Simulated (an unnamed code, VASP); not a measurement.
**Al2O3: VASP beside the unnamed code**

File INCAR:

```
SYSTEM = Al2O3
PREC = Accurate
ENCUT = 600
EDIFF = 1E-7
ISMEAR = 0
SIGMA = 0.02
LREAL = .False.
LASPH = .True.
NELM = 120
ALGO = Normal
ISIF = 3
LWAVE = .False.
LCHARG = .False.
GGA = PE
IBRION = 2
NSW = 100
EDIFFG = -0.01
GGA_COMPAT = .False.
NELMIN = 4
```

File KPOINTS:

```
regular mesh
0
Gamma
  6 6 6
  0 0 0
```

The input POSCAR:

```
Al2O3
1.0
    2.3582578632      1.3615408121      2.3864860207
   -2.3582578632      1.3615408121      2.3864860207
    0.0000000000     -2.7230816243      2.3864860207
Al O
2 3
Direct
    0.2993208954      0.2993208954      0.2993208954
    0.7006791046      0.7006791046      0.7006791046
    0.1972350473      0.8027649527      0.5000000000
    0.5000000000      0.1972350473      0.8027649527
    0.8027649527      0.5000000000      0.1972350473
```

Input for the unnamed code:

```yaml
crystal:
  lattice:
    - [2.3582578632, 1.3615408121, 2.3864860207]
    - [-2.3582578632, 1.3615408121, 2.3864860207]
    - [0.0, -2.7230816243, 2.3864860207]
  atoms:
    - { symbol: Al, position: [0.2993208954, 0.2993208954, 0.2993208954] }
    - { symbol: Al, position: [0.7006791046, 0.7006791046, 0.7006791046] }
    - { symbol: O, position: [0.1972350473, 0.8027649527, 0.5] }
    - { symbol: O, position: [0.5, 0.1972350473, 0.8027649527] }
    - { symbol: O, position: [0.8027649527, 0.5, 0.1972350473] }
basis:
  ecutwfc: 420
kpoints:
  mp_grid: { grid: [6, 6, 6] }
hamiltonian:
  xc: pbe
scf:
  occupations: { method: gaussian, width: 0.02 }
output:
  forces: true
  stress: true
  eigenvalues: true
relax:
  adjacent_minimum: "off"
  f_tol: 0.01
  max_steps: 80
  cell: { stress_tol: 0.05 }
```

Alike in both runs: task relaxation of cell and atoms; functional PBE; k mesh 6 × 6 × 6; occupations gaussian, width 0.02 eV; no spin polarisation.

|  | VASP | unnamed code |
| --- | --- | --- |
| version | VASP 6.6.1 | unnamed code |
| potentials or method | VASP PAW PBE potentials, release 64 (Al, O), cutoff 600 eV | scalar-relativistic, plane waves, PAW |
| valence electrons in the cell | 24 | 24 |

VASP gave:

- gap on the k mesh at the Fermi level, each at its own relaxed structure (eV): 3.38
- relaxed volume (Å³/atom): 9.18
- relaxed cell length with the largest relative difference (Å): 3.618

Question: What did the unnamed code give for the same quantities?

Answer: gap on the k mesh at the Fermi level, each at its own relaxed structure (eV): 3.37; relaxed volume (Å³/atom): 9.20; relaxed cell length with the largest relative difference (Å): 3.621.

Time and hardware:

- unnamed code: 11 s of wall time on 1 thread of an Arm Neoverse V1, started by `dft run input.yaml --threads 1 --pin off --max-ram 2560MiB --backend cpu --events-out ev --progress --plain --runs-dir out`.

Each run was timed once on a shared host, so it is rough. The unnamed code's time covers its whole relaxation, of 4 steps. The unnamed code was a development build.
